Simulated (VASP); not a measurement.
Here is a VASP 6.6.1 calculation.

File POSCAR:

```
TlCl
1.0
    3.7936346894      0.0000000000      0.0000000000
    0.0000000000      3.7936346894      0.0000000000
    0.0000000000      0.0000000000      3.7936346894
Tl Cl
1 1
Direct
    0.0000000000      0.0000000000      0.0000000000
    0.5000000000      0.5000000000      0.5000000000
```

INCAR.step1

```
SYSTEM = TlCl
PREC = Accurate ; ENCUT = 500
EDIFF = 1E-8 ; ISMEAR = 0
SIGMA = 0.01 ; LREAL = .FALSE.
LASPH = .TRUE. ; NELM = 60
ALGO = Normal ; LWAVE = .TRUE.
LCHARG = .FALSE. ; GGA = PE
```

File INCAR.step2:

```
SYSTEM = TlCl
PREC = Accurate ; ENCUT = 500
EDIFF = 1E-8 ; ISMEAR = 0
SIGMA = 0.01 ; LREAL = .FALSE.
LASPH = .TRUE. ; NELM = 1
ALGO = Exact ; LWAVE = .TRUE.
LCHARG = .FALSE. ; GGA = PE
NBANDS = 238 ; LOPTICS = .TRUE.
ISTART = 1
```

The input INCAR.step3:

```
SYSTEM = TlCl
PREC = Accurate ; ENCUT = 500
EDIFF = 1E-8 ; ISMEAR = 0
SIGMA = 0.01 ; LREAL = .FALSE.
LASPH = .TRUE. ; ALGO = EVGW0
LWAVE = .FALSE. ; LCHARG = .FALSE.
GGA = PE ; NELMGW = 1
NBANDS = 238 ; ENCUTGW = 150.0
NOMEGA = 96 ; PRECFOCK = Fast
ISTART = 1 ; NBANDSGW = 19
OMEGAMAX = 20
```

KPOINTS

```
regular mesh
0
G
  4 4 4
  0 0 0
```

Potentials or basis: VASP PAW PBE potentials, release 64 (Tl_d_GW, Cl_GW).

The run is started by

```bash
$ cat potpaw_PBE.64/Tl_d_GW/POTCAR potpaw_PBE.64/Cl_GW/POTCAR > POTCAR
$ cp INCAR.step1 INCAR
$ mpirun -np 1 vasp_std > vasp.out
$ cp INCAR.step2 INCAR
$ mpirun -np 1 vasp_std > vasp.out
$ cp INCAR.step3 INCAR
$ mpirun -np 1 vasp_std > vasp.out
```

(1) What does it give for the quasiparticle gap?

(2) Estimate the least direct quasiparticle gap.

(3) Estimate the least direct gap of the starting levels on the mesh.

(4) What does it give for the band gap of the starting levels on the mesh?

## Answers

(1) 3.08 eV.

(2) 3.08 eV.

(3) 1.99 eV.

(4) 1.99 eV.

Caveat: the k points lie up to 0.41 Å⁻¹ apart; bands, screening cutoff and mesh are small and nothing is extrapolated, so the quasiparticle values aren't converged; spin-orbit coupling is left out, which moves the levels of the heavy elements.

Time and hardware: the VASP run behind this (2 atoms in its input) needed 8.9 min of wall time on one MPI rank of Intel Xeon Platinum 8488C (Sapphire Rapids). The host was shared, so the time is rough.
